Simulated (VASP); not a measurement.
# GaP (F-43m) in VASP: a series of runs

GaP is run at these levels: PBE, HSE06; tasks: single point.

Everything below comes from runs of VASP 6.6.1. Logs are shortened: lines on timing, memory, paths and dates and some standing lists are left out, and cuts for length are marked.

**1. The cell of the first run**

Symmetry: F-43m, No. 216, cubic system. The conventional cell has a = 5.451 Å, b = 5.451 Å, c = 5.451 Å, α = 90.00°, β = 90.00°, γ = 90.00°. Within 3.1 Å of Ga (site symmetry -43m) lie 4 P at 2.36 Å. P (site symmetry -43m) has 4 Ga at 2.36 Å within 3.1 Å.

**2. Single point, PBE**

Contents of INCAR:

```
PREC = Accurate ; ENCUT = 500
EDIFF = 1E-6 ; ISMEAR = 0
SIGMA = 0.01 ; LREAL = F
LASPH = T ; NELM = 120
ALGO = Normal ; ISIF = 2
LWAVE = F ; LCHARG = F
GGA = PE ; NBANDS = 16
GGA_COMPAT = F
```

Contents of KPOINTS:

```
regular mesh
0
Gamma
  6 6 6
```

Contents of POSCAR:

```
GaP
1.0
    0.0000000000      2.7254102038      2.7254102038
    2.7254102038      0.0000000000      2.7254102038
    2.7254102038      2.7254102038      0.0000000000
Ga P
1 1
Direct
    0.0000000000      0.0000000000      0.0000000000
    0.2500000000      0.2500000000      0.2500000000
```

Potentials or basis: VASP PAW PBE potentials, release 64 (Ga_d, P).

The run is started by

```console
> cat potpaw_PBE.64/Ga_d/POTCAR potpaw_PBE.64/P/POTCAR > POTCAR
> mpirun -np 1 vasp_std > vasp.out
```

OUTCAR:

```text
PREC = Accurate
   ENCUT = 500
   EDIFF = 1E-6
   ISMEAR = 0
   LREAL = F
   LASPH = T
   NELM = 120
   ISIF = 2
   GGA = PE

 ion  position               nearest neighbor table
   1  0.000  0.000  0.000-   2 2.36   2 2.36   2 2.36   2 2.36
   2  0.250  0.250  0.250-   1 2.36   1 2.36   1 2.36   1 2.36

  LATTYP: Found a face centered cubic cell.
 ALAT       =     5.4508204076

  Lattice vectors:

 A1 = (   0.0000000000,   2.7254102038,   2.7254102038)
 A2 = (   2.7254102038,   0.0000000000,   2.7254102038)
 A3 = (   2.7254102038,   2.7254102038,   0.0000000000)

Analysis of symmetry for initial positions (statically):
=====================================================================
 Subroutine PRICEL returns:
 Original cell was already a primitive cell.

 Routine SETGRP: Setting up the symmetry group for a
 face centered cubic supercell.

 Subroutine GETGRP returns: Found 24 space group operations
 (whereof 24 operations were pure point group operations)
 out of a pool of 48 trial point group operations.

The static configuration has the point symmetry T_d .

Analysis of symmetry for dynamics (positions and initial velocities):
=====================================================================
 Subroutine PRICEL returns:
 Original cell was already a primitive cell.

 Routine SETGRP: Setting up the symmetry group for a
 face centered cubic supercell.

 Subroutine GETGRP returns: Found 24 space group operations
 (whereof 24 operations were pure point group operations)
 out of a pool of 48 trial point group operations.

The dynamic configuration has the point symmetry T_d .

 Subroutine INISYM returns: Found 24 space group operations
 (whereof 24 operations are pure point group operations),
 and found     1 'primitive' translations

----------------------------------------------------------------------------------------

                                     Primitive cell

  volume of cell :      40.4879

  direct lattice vectors                    reciprocal lattice vectors
     0.000000000  2.725410204  2.725410204    -0.183458622  0.183458622  0.183458622
     2.725410204  0.000000000  2.725410204     0.183458622 -0.183458622  0.183458622
     2.725410204  2.725410204  0.000000000     0.183458622  0.183458622 -0.183458622

  length of vectors
     3.854312073  3.854312073  3.854312073     0.317759654  0.317759654  0.317759654

  position of ions in fractional coordinates (direct lattice)
     0.000000000  0.000000000  0.000000000
     0.250000000  0.250000000  0.250000000

  ion indices of the primitive-cell ions
   primitive index   ion index
                 1           1
                 2           2

----------------------------------------------------------------------------------------

 KPOINTS: regular mesh

Automatic generation of k-mesh.
 Grid dimensions read from file:
 generate k-points for:    6    6    6

 Generating k-lattice:

  Cartesian coordinates                     Fractional coordinates (reciprocal lattice)
    -0.030576437  0.030576437  0.030576437     0.166666667  0.000000000  0.000000000
     0.030576437 -0.030576437  0.030576437     0.000000000  0.166666667  0.000000000
     0.030576437  0.030576437 -0.030576437     0.000000000  0.000000000  0.166666667

  Length of vectors
     0.052959942  0.052959942  0.052959942

  Shift w.r.t. Gamma in fractional coordinates (k-lattice)
     0.000000000  0.000000000  0.000000000

 Subroutine IBZKPT returns following result:
 ===========================================

 Found     16 irreducible k-points:

 Following reciprocal coordinates:
            Coordinates               Weight
  0.000000  0.000000  0.000000      1.000000
  0.166667  0.000000  0.000000      8.000000
  0.333333  0.000000  0.000000      8.000000
  0.500000  0.000000  0.000000      4.000000
  0.166667  0.166667  0.000000      6.000000
  0.333333  0.166667  0.000000     24.000000
[... 8 lines left out ...]
 -0.333333  0.333333  0.166667     24.000000
 -0.333333  0.500000  0.166667     12.000000
   k-points           NKPTS =     16   k-points in BZ     NKDIM =     16   number of bands    NBANDS=     16
   number of dos      NEDOS =    301   number of ions     NIONS =      2
   total plane-waves  NPLWV =  21952
   dimension x,y,z NGX =    28 NGY =   28 NGZ =   28
   dimension x,y,z NGXF=    56 NGYF=   56 NGZF=   56
   ions per type =               1   1
   NGX,Y,Z   is equivalent  to a cutoff of  12.08, 12.08, 12.08 a.u.
   NGXF,Y,Z  is equivalent  to a cutoff of  24.15, 24.15, 24.15 a.u.
 SYSTEM =  unknown system
   PREC   = accura    normal or accurate (medium, high low for compatibility)
   ISTART =      0    job   : 0-new  1-cont  2-samecut
   ICHARG =      2    charge: 1-file 2-atom 10-const
   ISPIN  =      1    spin polarized calculation?
   LNONCOLLINEAR =      F non collinear calculations
   LSORBIT =      F    spin-orbit coupling
   LASPH  =      T    aspherical Exc in radial PAW
   ENCUT  =  500.0 eV  36.75 Ry    6.06 a.u.   7.03  7.03  7.03*2*pi/ulx,y,z
   NELM   =    120;   NELMIN=  2; NELMDL= -5     # of ELM steps
   EDIFF  = 0.1E-05   stopping-criterion for ELM
   LREAL  =      F    real-space projection
   EDIFFG = 0.1E-04   stopping-criterion for IOM
   NSW    =      0    number of steps for IOM
   IBRION =     -1    ionic relax: 0-MD 1-quasi-New 2-CG
   NFREE  =      0    steps in history (QN), initial steepest desc. (CG)
   ISIF   =      2    stress and relaxation
   ISYM   =      2    0-nonsym 1-usesym 2-fastsym
   POTIM  = 0.5000    time-step for ionic-motion
   TEBEG  =    0.0;   TEEND  =   0.0 temperature during run
   PSTRESS=    0.0 pullay stress
   NELECT =      18.0000    total number of electrons
   NUPDOWN=      -1.0000    fix difference up-down
   EMIN   =  10.00;   EMAX   =-10.00  energy-range for DOS
   EFERMI =   0.00;   METHOD = LEGACY
   ISMEAR =     0;   SIGMA  =   0.01  broadening in eV -4-tet -1-fermi 0-gaus
   EFERMI_NEDOS =   21; number of points for ismear=-14 and -15
   IALGO  =     38    algorithm
   IMIX   =      4    mixing-type and parameters
     AMIX     =   0.40;   BMIX     =  1.00
     AMIX_MAG =   1.60;   BMIX_MAG =  1.00
  volume/ion in A,a.u.               =      20.24       136.61
  Fermi-wavevector in a.u.,A,eV,Ry     =   1.249464  2.361145 21.240879  1.561161
  Thomas-Fermi vector in A             =   2.383503
   LORBIT       =      0    0 simple, 1 ext, 2 COOP (PROOUT), +10 PAW based schemes
   GGA     = PE    functional components
   LHFCALC =     F    Hartree Fock is set to
   AEXX    =    0.0000 exact exchange contribution
   IVDW    =     0    specifies the selected vdW correction
   LEPSILON=     F    determine dielectric tensor
   LRPA    =     F    only Hartree local field effects (RPA)
 non-spin polarized calculation
 Gauss-broadening in eV      SIGMA  =   0.01
  energy-cutoff  :      500.00
  volume of cell :       40.49
 maximum number of plane-waves:      1056
   NGX = 13   NGY = 13   NGZ = 13

 number of electron      18.0000016 magnetization

 Free energy of the ion-electron system (eV)
  ---------------------------------------------------
  ext. energy  EPLUGINS =         0.00000000
  ---------------------------------------------------
  free energy    TOTEN  =        -9.10238193 eV

  energy without entropy =       -9.10238193  energy(sigma->0) =       -9.10238193

 E-fermi :   4.7643     XC(G=0):  -9.8293

 val. band max:        4.6569760085   @ k =   0.0000   0.0000   0.0000
 cond. band min:       6.3083269719   @ k =   0.5000   0.5000   0.0000
 fundamental gap:      1.6513509634
 Fermi energy:         4.7643429854

 k-point     1 :       0.0000    0.0000    0.0000
  band No.  band energies     occupation
      1      -9.9007      2.00000
      2      -9.9007      2.00000
      3      -9.9007      2.00000
      4      -9.8013      2.00000
      5      -9.8013      2.00000
      6      -7.8347      2.00000
[... 8 lines left out ...]
     15      14.4408      0.00000
     16      14.4408      0.00000

 k-point     2 :       0.1667    0.0000    0.0000
  band No.  band energies     occupation
      1      -9.9235      2.00000
      2      -9.8929      2.00000
      3      -9.8929      2.00000
      4      -9.8011      2.00000
      5      -9.8011      2.00000
      6      -7.4786      2.00000
[... 8 lines left out ...]
     15      13.6220      0.00000
     16      14.7110      0.00000

 k-point     3 :       0.3333    0.0000    0.0000
  band No.  band energies     occupation
      1      -9.9637      2.00000
      2      -9.8803      2.00000
      3      -9.8803      2.00000
      4      -9.7976      2.00000
      5      -9.7976      2.00000
      6      -6.5316      2.00000
[... 8 lines left out ...]
     15      14.3013      0.00000
     16      14.3558      0.00000

 k-point     4 :       0.5000    0.0000    0.0000
  band No.  band energies     occupation
      1      -9.9820      2.00000
      2      -9.8760      2.00000
      3      -9.8760      2.00000
      4      -9.7939      2.00000
      5      -9.7939      2.00000
      6      -5.7685      2.00000
[... 8 lines left out ...]
     15      16.3412      0.00000
     16      16.3412      0.00000
[... 172 lines left out ...]
 k-point    14 :       0.5000    0.3333    0.1667
  band No.  band energies     occupation
      1      -9.9871      2.00000
      2      -9.8664      2.00000
      3      -9.8553      2.00000
      4      -9.8153      2.00000
      5      -9.7904      2.00000
      6      -5.7558      2.00000
[... 8 lines left out ...]
     15      16.4751      0.00000
     16      17.9250      0.00000

 k-point    15 :      -0.3333    0.3333    0.1667
  band No.  band energies     occupation
      1      -9.9932      2.00000
      2      -9.8664      2.00000
      3      -9.8486      2.00000
      4      -9.8120      2.00000
      5      -9.7935      2.00000
      6      -5.1040      2.00000
[... 8 lines left out ...]
     15      17.1286      0.00000
     16      17.4341      0.00000

 k-point    16 :      -0.3333    0.5000    0.1667
  band No.  band energies     occupation
      1     -10.0041      2.00000
      2      -9.8551      2.00000
      3      -9.8407      2.00000
      4      -9.8217      2.00000
      5      -9.7881      2.00000
      6      -4.8000      2.00000
[... 8 lines left out ...]
     15      16.5601      0.00000
     16      18.2604      0.00000

------------------------ aborting loop because EDIFF is reached ----------------------------------------

  FORCE on cell =-STRESS in cart. coord.  units (eV):
  Direction    XX          YY          ZZ          XY          YZ          ZX
  --------------------------------------------------------------------------------------
  -------------------------------------------------------------------------------------
  Total        0.6127138      0.6127138      0.6127138     -0.0000000      0.0000000      0.0000000
  in kB       24.2461409     24.2461409     24.2461409     -0.0000000      0.0000000      0.0000000
  external PRESSURE =      24.2461409 kB  Pullay stress =       0.0000000 kB

 VOLUME and BASIS-vectors are now :
 -----------------------------------------------------------------------------
  energy-cutoff  :      500.00
  volume of cell :       40.49
      direct lattice vectors                 reciprocal lattice vectors
     0.000000000  2.725410204  2.725410204    -0.183458622  0.183458622  0.183458622
     2.725410204  0.000000000  2.725410204     0.183458622 -0.183458622  0.183458622
     2.725410204  2.725410204  0.000000000     0.183458622  0.183458622 -0.183458622

 POSITION                                       TOTAL-FORCE (eV/Angst)
 -----------------------------------------------------------------------------------
      0.00000      0.00000      0.00000         0.000000      0.000000      0.000000
      1.36271      1.36271      1.36271        -0.000000     -0.000000     -0.000000
 -----------------------------------------------------------------------------------
    total drift:                                0.000001      0.000001      0.000001

  FREE ENERGIE OF THE ION-ELECTRON SYSTEM (eV)
  ---------------------------------------------------
  free  energy   TOTEN  =        -9.1023819274 eV

  energy  without entropy=       -9.1023819274  energy(sigma->0) =       -9.10238193
```

Wall time 8.5 s (1 thread of Intel Xeon 8481C, shared host); peak memory 0.15 GiB.

Results:

| Property | Result |
| --- | --- |
| Free energy | -9.1024 eV |
| Pressure | 2.4 GPa |
| Band gap on the k mesh | 1.65 eV (least direct gap 1.82 eV) |

Levels at points of the mesh, in eV from the valence-band top:
| k point | band 5 | band 6 | band 7 | band 8 | band 9 | band 10 | band 11 | band 12 | band 13 | band 14 |
| --- | --- | --- | --- | --- | --- | --- | --- | --- | --- | --- |
| (0.00, 0.00, 0.00) | -14.46 | -12.49 | 0.00 | 0.00 | 0.00 | 1.82 | 3.89 | 3.89 | 3.89 | 8.80 |
| (0.50, 0.00, 0.00) | -14.45 | -10.43 | -6.63 | -1.12 | -1.12 | 1.67 | 4.72 | 4.72 | 8.28 | 10.89 |
| (0.50, 0.50, 0.00) | -14.44 | -9.53 | -6.76 | -2.68 | -2.68 | 1.65 | 1.82 | 10.59 | 10.59 | 11.20 |

A k mesh can miss the band edges. Expect the measured gap to be larger: semilocal functionals such as PBE lack the derivative discontinuity.

**3. Single point, PBE**

Contents of INCAR:

```
SYSTEM = GaP
  ALGO = Normal
  EDIFF = 1E-6
  ENCUT = 500
  GGA = PE
  GGA_COMPAT = .False.
  ISIF = 2
  ISMEAR = 0
  LASPH = .True.
  LCHARG = .True.
  LELF = .True.
  LREAL = .False.
  LVHAR = .True.
  LWAVE = .False.
  NBANDS = 16
  NELM = 120
  PREC = Accurate
  SIGMA = 0.01
```

Contents of KPOINTS:

```
k-points
0
Gamma
  16 16 16
  0 0 0
```

POSCAR is that of step 2.

Potentials or basis: VASP PAW PBE potentials, release 64 (Ga_d, P).

The run is started by

```console
> cat potpaw_PBE.64/Ga_d/POTCAR potpaw_PBE.64/P/POTCAR > POTCAR
> mpirun -np 1 vasp_std > vasp.out
```

Run time: 58 s. Hardware: 1 thread of Intel Xeon (Emerald Rapids), shared host; peak memory 0.22 GiB.

Results (log left out):

```
Free energy            : -9.1186 eV
Pressure               : 2.4 GPa
Band gap on the k mesh : 1.60 eV (least direct gap 1.83 eV)
```

Levels at points of the mesh, in eV from the valence-band top:
```
           k point  band 7  band 8  band 9  band 10  band 11  band 12
(0.00, 0.00, 0.00)    0.00    0.00    0.00     1.83     3.89     3.89
(0.50, 0.00, 0.00)   -6.63   -1.12   -1.12     1.67     4.72     4.72
(0.50, 0.50, 0.00)   -6.75   -2.68   -2.68     1.66     1.82    10.60
```

A k mesh can miss the band edges.

**4. Single point, HSE06**

POSCAR is that of step 3.

Contents of INCAR.step1:

```
SYSTEM = GaP
PREC     = Accurate       ! precision mode
ENCUT    = 400            ! plane-wave cutoff, eV
EDIFF    = 1E-5           ! SCF threshold, eV
ISMEAR   = 0              ! smearing method
SIGMA    = 0.01           ! smearing width, eV
LREAL    = .FALSE.        ! projectors in reciprocal space
LASPH    = .TRUE.         ! aspherical terms in the spheres
NELM     = 120            ! most SCF steps
ALGO     = Normal         ! electronic algorithm
ISIF     = 2              ! what is computed and relaxed
LWAVE    = .TRUE.         ! write WAVECAR
LCHARG   = .FALSE.        ! write CHGCAR
NBANDS   = 16             ! bands
GGA      = PE             ! functional
GGA_COMPAT= .FALSE.
```

Contents of INCAR.step2:

```
SYSTEM = GaP
PREC     = Accurate       ! precision mode
ENCUT    = 400            ! plane-wave cutoff, eV
EDIFF    = 1E-6           ! SCF threshold, eV
ISMEAR   = 0              ! smearing method
SIGMA    = 0.01           ! smearing width, eV
LREAL    = .FALSE.        ! projectors in reciprocal space
LASPH    = .TRUE.         ! aspherical terms in the spheres
NELM     = 120            ! most SCF steps
ALGO     = Normal         ! electronic algorithm
ISIF     = 2              ! what is computed and relaxed
LWAVE    = .FALSE.        ! write WAVECAR
LCHARG   = .FALSE.        ! write CHGCAR
GGA      = PE             ! functional
LHFCALC  = .TRUE.         ! exact exchange
HFSCREEN = 0.2079         ! screening, 1/A
PRECFOCK = Normal       
NBANDS   = 16             ! bands
ISTART   = 1            
GGA_COMPAT= .FALSE.
```

Contents of KPOINTS:

```
Automatic mesh
0
G
  4 4 4
  0 0 0
```

The run is started by

```console
> cat potpaw_PBE.64/Ga_d/POTCAR potpaw_PBE.64/P/POTCAR > POTCAR
> cp INCAR.step1 INCAR
> mpirun -np 1 vasp_std > vasp.out
> cp INCAR.step2 INCAR
> mpirun -np 1 vasp_std > vasp.out
```

Wall time 9.6 min (1 thread of Intel Xeon 8481C, shared host); peak memory 0.26 GiB.

It converged, with:

```
Free energy            : -10.6651 eV
Pressure               : 0.7 GPa
Band gap on the k mesh : 2.31 eV (least direct gap 2.84 eV)
```

Levels at points of the mesh, in eV from the valence-band top:
| k point | band 5 | band 6 | band 7 | band 8 | band 9 | band 10 | band 11 | band 12 | band 13 | band 14 |
| --- | --- | --- | --- | --- | --- | --- | --- | --- | --- | --- |
| (0.00, 0.00, 0.00) | -16.96 | -13.76 | 0.00 | 0.00 | 0.00 | 2.84 | 4.78 | 4.78 | 4.78 | 9.88 |
| (0.50, 0.00, 0.00) | -16.96 | -11.53 | -7.22 | -1.21 | -1.21 | 2.54 | 5.62 | 5.62 | 9.27 | 12.17 |
| (0.50, 0.50, 0.00) | -16.95 | -10.55 | -7.32 | -2.92 | -2.92 | 2.31 | 2.59 | 12.07 | 12.07 | 12.60 |

Caveat: the k points lie up to 0.50 Å⁻¹ apart; the PAW data sets were made with another functional, which shifts forces and pressure a little.

**5. Single point, PBE**

Contents of INCAR:

```
SYSTEM = GaP
ALGO = Normal
EDIFF = 1E-6
ENCUT = 500
GGA = PE
GGA_COMPAT = .FALSE.
ISIF = 2
ISMEAR = 0
LASPH = .TRUE.
LCHARG = .FALSE.
LREAL = .FALSE.
LWAVE = .FALSE.
NBANDS = 16
NELM = 120
PREC = Accurate
SIGMA = 0.01
```

Contents of KPOINTS:

```
k-points
0
G
  8 8 8
  0 0 0
```

POSCAR is that of step 4.

The run is started by

```console
> cat potpaw_PBE.64/Ga_d/POTCAR potpaw_PBE.64/P/POTCAR > POTCAR
> mpirun -np 1 vasp_std > vasp.out
```

It took 9.4 s on 1 thread of Intel Xeon 8481C, shared host; peak memory 0.16 GiB.

Results (log left out):

- Free energy: -9.1161 eV
- Pressure: 2.4 GPa
- Band gap on the k mesh: 1.64 eV (least direct gap 1.82 eV)

Levels at points of the mesh, in eV from the valence-band top:
| k point | band 6 | band 7 | band 8 | band 9 | band 10 | band 11 | band 12 | band 13 |
| --- | --- | --- | --- | --- | --- | --- | --- | --- |
| (0.00, 0.00, 0.00) | -12.49 | 0.00 | 0.00 | 0.00 | 1.82 | 3.89 | 3.89 | 3.89 |
| (0.50, 0.00, 0.00) | -10.43 | -6.63 | -1.12 | -1.12 | 1.67 | 4.72 | 4.72 | 8.29 |
| (0.50, 0.50, 0.00) | -9.53 | -6.75 | -2.68 | -2.68 | 1.66 | 1.82 | 10.60 | 10.60 |

A k mesh can miss the band edges.

**6. Single point, PBE**

Contents of INCAR:

```
PREC = Accurate
ENCUT = 500
EDIFF = 1E-6
ISMEAR = 0
SIGMA = 0.01
LREAL = F
LASPH = T
NELM = 120
ALGO = Normal
ISIF = 2
LWAVE = F
LCHARG = F
GGA = PE
NBANDS = 16
GGA_COMPAT = F
```

Contents of KPOINTS:

```
regular mesh
0
Gamma
  10 10 10
```

POSCAR is that of step 5.

Potentials or basis: VASP PAW PBE potentials, release 64 (Ga_d, P).

The run is started by

```console
> cat potpaw_PBE.64/Ga_d/POTCAR potpaw_PBE.64/P/POTCAR > POTCAR
> mpirun -np 1 vasp_std > vasp.out
```

Run time: 22 s. Hardware: 1 thread of Intel Xeon 8481C, shared host; peak memory 0.17 GiB.

The run converged. Its results:

```yaml
Free_energy: -9.1181 eV
Pressure: 2.4 GPa
Band_gap_on_the_k_mesh: 1.60 eV (least direct gap 1.83 eV)
```

Levels at points of the mesh, in eV from the valence-band top:
```csv
k point,band 5,band 6,band 7,band 8,band 9,band 10,band 11,band 12,band 13,band 14
"(0.00, 0.00, 0.00)",-14.45,-12.49,0.00,0.00,0.00,1.83,3.89,3.89,3.89,8.81
"(0.50, 0.00, 0.00)",-14.44,-10.43,-6.63,-1.12,-1.12,1.67,4.72,4.72,8.29,10.89
"(0.50, 0.50, 0.00)",-14.43,-9.53,-6.75,-2.68,-2.68,1.66,1.82,10.60,10.60,11.19
```

**7. Overview**

| level | k mesh | cutoff (eV) | grid for exact exchange (PRECFOCK) | share of exact exchange | screening parameter | gap on the mesh (eV) | pressure (GPa) |
| --- | --- | --- | --- | --- | --- | --- | --- |
| PBE | 6 × 6 × 6 | 500 | - | - | - | 1.65 | 2.4 |
| PBE | 16 × 16 × 16 | 500 | - | - | - | 1.60 | 2.4 |
| HSE06 | 4 × 4 × 4 | 400 | Normal | 0.25 | 0.2079 1/Å | 2.31 | 0.7 |
| PBE | 8 × 8 × 8 | 500 | - | - | - | 1.64 | 2.4 |
| PBE | 10 × 10 × 10 | 500 | - | - | - | 1.60 | 2.4 |

Alike in all rows: task single point; potentials or basis VASP PAW PBE potentials, release 64 (Ga_d, P); no spin polarisation; cell as given; smearing gaussian 0.01 eV.

Caveats: some runs use coarse meshes; the PAW data sets were made with another functional, which shifts forces and pressure a little (at least some runs).

Total energies depend on the potentials used, so only differences within one code and one set of settings carry meaning.
